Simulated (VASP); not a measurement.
# CsH4Rh3 (Pm-3m) in VASP: single point with PBE

Aim: the single point of CsH4Rh3 with PBE.

Program: VASP 6.6.1. These are calculated values, not measurements. Logs are shortened: lines on timing, memory, paths and dates and some standing lists are left out, and cuts for length are marked.

## 1. The cell of the first run

Symmetry: Pm-3m, No. 221, cubic system. Conventional cell: a = 4.880 Å, b = 4.880 Å, c = 4.880 Å, α = 90.00°, β = 90.00°, γ = 90.00°. Cs (site symmetry m-3m) has 6 Rh at 2.44 Å within 3.2 Å. H (site symmetry 4/mmm) has 2 H at 2.44 Å and 4 Rh at 2.44 Å within 3.2 Å. H (site symmetry m-3m) has 6 H at 2.44 Å within 3.2 Å. Within 3.2 Å of Rh (site symmetry 4/mmm) lie 2 Cs at 2.44 Å and 4 H at 2.44 Å.

The cell was generated, and may not be a known phase.

## 2. Single point, PBE, collinear spin

File INCAR:

```
PREC = Accurate
ENCUT = 500
EDIFF = 1E-6
ISMEAR = 0
SIGMA = 0.1
LREAL = F
LASPH = T
NELM = 200
ALGO = Normal
ISIF = 2
LWAVE = F
LCHARG = F
ISPIN = 2
MAGMOM = 0 0 0 0 0.76 0 0 0
LORBIT = 11
LMAXMIX = 4
GGA = PE
NBANDS = 43
GGA_COMPAT = F
```

File KPOINTS:

```
regular mesh
0
Gamma
  8 8 8
```

File POSCAR:

```
CsH4Rh3
1.0
    4.8800080328      0.0000000000      0.0000000000
    0.0000000000      4.8800080328      0.0000000000
    0.0000000000      0.0000000000      4.8800080328
Cs H Rh
1 4 3
Direct
    0.5000000000      0.5000000000      0.5000000000
    0.5000000000      0.0000000000      0.0000000000
    0.0000000000      0.5000000000      0.0000000000
    0.0000000000      0.0000000000      0.5000000000
    0.0000000000      0.0000000000      0.0000000000
    0.0000000000      0.5000000000      0.5000000000
    0.5000000000      0.0000000000      0.5000000000
    0.5000000000      0.5000000000      0.0000000000
```

Potentials or basis: VASP PAW PBE potentials, release 64 (Cs_sv, H, Rh_pv).

Launch:

```sh
cat potpaw_PBE.64/Cs_sv/POTCAR potpaw_PBE.64/H/POTCAR potpaw_PBE.64/Rh_pv/POTCAR > POTCAR
mpirun -np 1 vasp_std > vasp.out
```

OUTCAR:

```text
PREC = Accurate
   ENCUT = 500
   EDIFF = 1E-6
   ISMEAR = 0
   LREAL = F
   LASPH = T
   NELM = 200
   ISIF = 2
   ISPIN = 2
   LORBIT = 11
   GGA = PE

 ion  position               nearest neighbor table
   1  0.500  0.500  0.500-   6 2.44   7 2.44   8 2.44   8 2.44   7 2.44   6 2.44
   2  0.500  0.000  0.000-
   3  0.000  0.500  0.000-
   4  0.000  0.000  0.500-
   5  0.000  0.000  0.000-
   6  0.000  0.500  0.500-   1 2.44   1 2.44
   7  0.500  0.000  0.500-   1 2.44   1 2.44
   8  0.500  0.500  0.000-   1 2.44   1 2.44

  LATTYP: Found a simple cubic cell.
 ALAT       =     4.8800080328

  Lattice vectors:

 A1 = (   4.8800080328,   0.0000000000,   0.0000000000)
 A2 = (   0.0000000000,   4.8800080328,   0.0000000000)
 A3 = (   0.0000000000,   0.0000000000,   4.8800080328)

Analysis of symmetry for initial positions (statically):
=====================================================================
 Subroutine PRICEL returns:
 Original cell was already a primitive cell.

 Routine SETGRP: Setting up the symmetry group for a
 simple cubic supercell.

 Subroutine GETGRP returns: Found 48 space group operations
 (whereof 48 operations were pure point group operations)
 out of a pool of 48 trial point group operations.

The static configuration has the point symmetry O_h .

Analysis of symmetry for dynamics (positions and initial velocities):
=====================================================================
 Subroutine PRICEL returns:
 Original cell was already a primitive cell.

 Routine SETGRP: Setting up the symmetry group for a
 simple cubic supercell.

 Subroutine GETGRP returns: Found 48 space group operations
 (whereof 48 operations were pure point group operations)
 out of a pool of 48 trial point group operations.

The dynamic configuration has the point symmetry O_h .

Analysis of structural, dynamic, and magnetic symmetry:
=====================================================================
 Subroutine PRICEL returns:
 Original cell was already a primitive cell.

 Routine SETGRP: Setting up the symmetry group for a
 simple cubic supercell.

 Subroutine GETGRP returns: Found 48 space group operations
 (whereof 48 operations were pure point group operations)
 out of a pool of 48 trial point group operations.

The overall configuration has the point symmetry O_h .

 Subroutine INISYM returns: Found 48 space group operations
 (whereof 48 operations are pure point group operations),
 and found     1 'primitive' translations

----------------------------------------------------------------------------------------

                                     Primitive cell

  volume of cell :     116.2148

  direct lattice vectors                    reciprocal lattice vectors
     4.880008033  0.000000000  0.000000000     0.204917695  0.000000000  0.000000000
     0.000000000  4.880008033  0.000000000     0.000000000  0.204917695  0.000000000
     0.000000000  0.000000000  4.880008033     0.000000000  0.000000000  0.204917695

  length of vectors
     4.880008033  4.880008033  4.880008033     0.204917695  0.204917695  0.204917695

  position of ions in fractional coordinates (direct lattice)
     0.500000000  0.500000000  0.500000000
     0.500000000  0.000000000  0.000000000
     0.000000000  0.500000000  0.000000000
     0.000000000  0.000000000  0.500000000
     0.000000000  0.000000000  0.000000000
     0.000000000  0.500000000  0.500000000
     0.500000000  0.000000000  0.500000000
     0.500000000  0.500000000  0.000000000

  ion indices of the primitive-cell ions
   primitive index   ion index
                 1           1
                 2           2
                 3           3
                 4           4
                 5           5
                 6           6
                 7           7
                 8           8

[... 53 lines left out ...]
   k-points           NKPTS =     35   k-points in BZ     NKDIM =     35   number of bands    NBANDS=     43
   number of dos      NEDOS =    301   number of ions     NIONS =      8
   total plane-waves  NPLWV =  46656
   dimension x,y,z NGX =    36 NGY =   36 NGZ =   36
   dimension x,y,z NGXF=    72 NGYF=   72 NGZF=   72
   ions per type =               1   4   3
   NGX,Y,Z   is equivalent  to a cutoff of  12.26, 12.26, 12.26 a.u.
   NGXF,Y,Z  is equivalent  to a cutoff of  24.53, 24.53, 24.53 a.u.
 SYSTEM =  unknown system
   PREC   = accura    normal or accurate (medium, high low for compatibility)
   ISTART =      0    job   : 0-new  1-cont  2-samecut
   ICHARG =      2    charge: 1-file 2-atom 10-const
   ISPIN  =      2    spin polarized calculation?
   LNONCOLLINEAR =      F non collinear calculations
   LSORBIT =      F    spin-orbit coupling
   LASPH  =      T    aspherical Exc in radial PAW
   ENCUT  =  500.0 eV  36.75 Ry    6.06 a.u.   8.90  8.90  8.90*2*pi/ulx,y,z
   NELM   =    200;   NELMIN=  2; NELMDL= -5     # of ELM steps
   EDIFF  = 0.1E-05   stopping-criterion for ELM
   LREAL  =      F    real-space projection
   EDIFFG = 0.1E-04   stopping-criterion for IOM
   NSW    =      0    number of steps for IOM
   IBRION =     -1    ionic relax: 0-MD 1-quasi-New 2-CG
   NFREE  =      0    steps in history (QN), initial steepest desc. (CG)
   ISIF   =      2    stress and relaxation
   ISYM   =      2    0-nonsym 1-usesym 2-fastsym
   POTIM  = 0.5000    time-step for ionic-motion
   TEBEG  =    0.0;   TEEND  =   0.0 temperature during run
   PSTRESS=    0.0 pullay stress
   NELECT =      58.0000    total number of electrons
   NUPDOWN=      -1.0000    fix difference up-down
   EMIN   =  10.00;   EMAX   =-10.00  energy-range for DOS
   EFERMI =   0.00;   METHOD = LEGACY
   ISMEAR =     0;   SIGMA  =   0.10  broadening in eV -4-tet -1-fermi 0-gaus
   EFERMI_NEDOS =   21; number of points for ismear=-14 and -15
   IALGO  =     38    algorithm
   IMIX   =      4    mixing-type and parameters
     AMIX     =   0.40;   BMIX     =  1.00
     AMIX_MAG =   1.60;   BMIX_MAG =  1.00
  volume/ion in A,a.u.               =      14.53        98.03
  Fermi-wavevector in a.u.,A,eV,Ry     =   1.298565  2.453932 22.943103  1.686271
  Thomas-Fermi vector in A             =   2.429885
   LORBIT       =     11    0 simple, 1 ext, 2 COOP (PROOUT), +10 PAW based schemes
   GGA     = PE    functional components
   LHFCALC =     F    Hartree Fock is set to
   AEXX    =    0.0000 exact exchange contribution
   IVDW    =     0    specifies the selected vdW correction
   LEPSILON=     F    determine dielectric tensor
   LRPA    =     F    only Hartree local field effects (RPA)
 spin polarized calculation
 Gauss-broadening in eV      SIGMA  =   0.10
  energy-cutoff  :      500.00
  volume of cell :      116.21
 maximum number of plane-waves:      3016
 NGX is ok and might be reduce to    36

 number of electron      58.0000039 magnetization       0.9824688

 Free energy of the ion-electron system (eV)
  ---------------------------------------------------
  ext. energy  EPLUGINS =         0.00000000
  ---------------------------------------------------
  free energy    TOTEN  =       -21.91440605 eV

  energy without entropy =      -21.90210648  energy(sigma->0) =      -21.90825627

 E-fermi :   4.1692     XC(G=0): -10.2130

 val. band max:        4.1682847321   @ k =   0.5000   0.3750   0.3750
 cond. band min:       4.1731762638   @ k =   0.5000   0.2500   0.2500
 fundamental gap:      0.0048915317
 Fermi energy:         4.1692433469

 spin component 1

 k-point     1 :       0.0000    0.0000    0.0000
  band No.  band energies     occupation
      1     -42.1738      1.00000
      2     -42.1738      1.00000
      3     -42.1738      1.00000
      4     -41.3808      1.00000
      5     -41.3808      1.00000
      6     -41.3808      1.00000
[... 1045 lines left out ...]
     40      12.0819      0.00000
     41      12.4375      0.00000

 [... further k-points ...]

 spin component 2

 k-point     1 :       0.0000    0.0000    0.0000
  band No.  band energies     occupation
      1     -42.1291      1.00000
      2     -42.1291      1.00000
      3     -42.1291      1.00000
      4     -41.3398      1.00000
      5     -41.3398      1.00000
      6     -41.3398      1.00000
[... 1045 lines left out ...]
     40      12.0957      0.00000
     41      12.9271      0.00000

 [... further k-points ...]

 [bands above 41 left out]

------------------------ aborting loop because EDIFF is reached ----------------------------------------

  FORCE on cell =-STRESS in cart. coord.  units (eV):
  Direction    XX          YY          ZZ          XY          YZ          ZX
  --------------------------------------------------------------------------------------
  -------------------------------------------------------------------------------------
  Total        2.3645911      2.3645911      2.3645911     -0.0000000      0.0000000     -0.0000000
  in kB       32.5990558     32.5990558     32.5990558     -0.0000000      0.0000000     -0.0000000
  external PRESSURE =      32.5990558 kB  Pullay stress =       0.0000000 kB

 VOLUME and BASIS-vectors are now :
 -----------------------------------------------------------------------------
  energy-cutoff  :      500.00
  volume of cell :      116.21
      direct lattice vectors                 reciprocal lattice vectors
     4.880008033  0.000000000  0.000000000     0.204917695  0.000000000  0.000000000
     0.000000000  4.880008033  0.000000000     0.000000000  0.204917695  0.000000000
     0.000000000  0.000000000  4.880008033     0.000000000  0.000000000  0.204917695

 POSITION                                       TOTAL-FORCE (eV/Angst)
 -----------------------------------------------------------------------------------
      2.44000      2.44000      2.44000         0.000000      0.000000      0.000000
      2.44000      0.00000      0.00000         0.000000      0.000000      0.000000
      0.00000      2.44000      0.00000         0.000000      0.000000      0.000000
      0.00000      0.00000      2.44000         0.000000      0.000000      0.000000
      0.00000      0.00000      0.00000         0.000000      0.000000      0.000000
      0.00000      2.44000      2.44000         0.000000      0.000000      0.000000
      2.44000      0.00000      2.44000         0.000000      0.000000      0.000000
      2.44000      2.44000      0.00000         0.000000      0.000000      0.000000
 -----------------------------------------------------------------------------------
    total drift:                                0.000000      0.000000      0.000000

  FREE ENERGIE OF THE ION-ELECTRON SYSTEM (eV)
  ---------------------------------------------------
  free  energy   TOTEN  =       -21.9144060516 eV

  energy  without entropy=      -21.9021064849  energy(sigma->0) =      -21.90825627

 total charge

# of ion       s       p       d       tot
------------------------------------------
    1        1.788   4.428   0.819   7.035
    2        0.385   0.005   0.000   0.391
    3        0.385   0.005   0.000   0.391
    4        0.385   0.005   0.000   0.391
    5        0.376   0.002   0.000   0.378
    6        0.195   6.128   7.524  13.848
    7        0.195   6.128   7.524  13.848
    8        0.195   6.128   7.524  13.848
--------------------------------------------------
tot          3.907  22.830  23.390  50.128

 magnetization (x)

# of ion       s       p       d       tot
------------------------------------------
    1       -0.003   0.002   0.000  -0.000
    2        0.001   0.000   0.000   0.001
    3        0.001   0.000   0.000   0.001
    4        0.001   0.000   0.000   0.001
    5        0.343   0.000   0.000   0.343
    6        0.004  -0.000   0.053   0.057
    7        0.004  -0.000   0.053   0.057
    8        0.004  -0.000   0.053   0.057
--------------------------------------------------
tot          0.353   0.003   0.159   0.515
```

Wall time 5.4 min (1 thread of Intel Xeon 8259CL, shared host); peak memory 0.39 GiB.

Results:

- Free energy: -21.9144 eV
- Pressure: 3.3 GPa
- Net moment: 0.98 μB per cell
- Site moments: Cs -0.00; H +0.00, +0.34 (each value once); Rh +0.06 μB
- Valence electrons inside the program's atomic spheres: Cs 7.04; H 0.39, 0.38 (each value once); Rh 13.85

Levels at points of the mesh, in eV from the Fermi level:
Spin up:
| k point | band 26 | band 27 | band 28 | band 29 | band 30 | band 31 | band 32 | band 33 | band 34 | band 35 |
| --- | --- | --- | --- | --- | --- | --- | --- | --- | --- | --- |
| (0.00, 0.00, 0.00) | -1.01 | -1.01 | -1.01 | -0.47 | 0.05 | 1.29 | 1.29 | 3.66 | 3.66 | 3.66 |
| (0.50, 0.00, 0.00) | -1.14 | -1.14 | -1.07 | -1.01 | -0.55 | 1.12 | 1.38 | 2.53 | 4.07 | 4.45 |
| (0.50, 0.50, 0.00) | -1.30 | -0.78 | -0.75 | -0.49 | -0.49 | 0.26 | 1.20 | 1.20 | 4.48 | 4.72 |
| (0.50, 0.50, 0.50) | -0.81 | -0.81 | -0.81 | -0.81 | 0.15 | 0.15 | 0.15 | 4.30 | 4.30 | 4.30 |
Spin down:
```tsv
k point	band 27	band 28	band 29	band 30	band 31	band 32
(0.00, 0.00, 0.00)	-0.99	-0.43	-0.20	1.31	1.31	3.37
(0.50, 0.00, 0.00)	-1.04	-0.99	-0.52	0.86	1.14	2.55
(0.50, 0.50, 0.00)	-0.73	-0.46	-0.46	0.26	1.25	1.25
(0.50, 0.50, 0.50)	-0.76	-0.76	0.19	0.19	0.19	1.99
```

Caveat: the cell stands under pressure; spin-orbit coupling is left out, which moves the levels of the heavy elements.
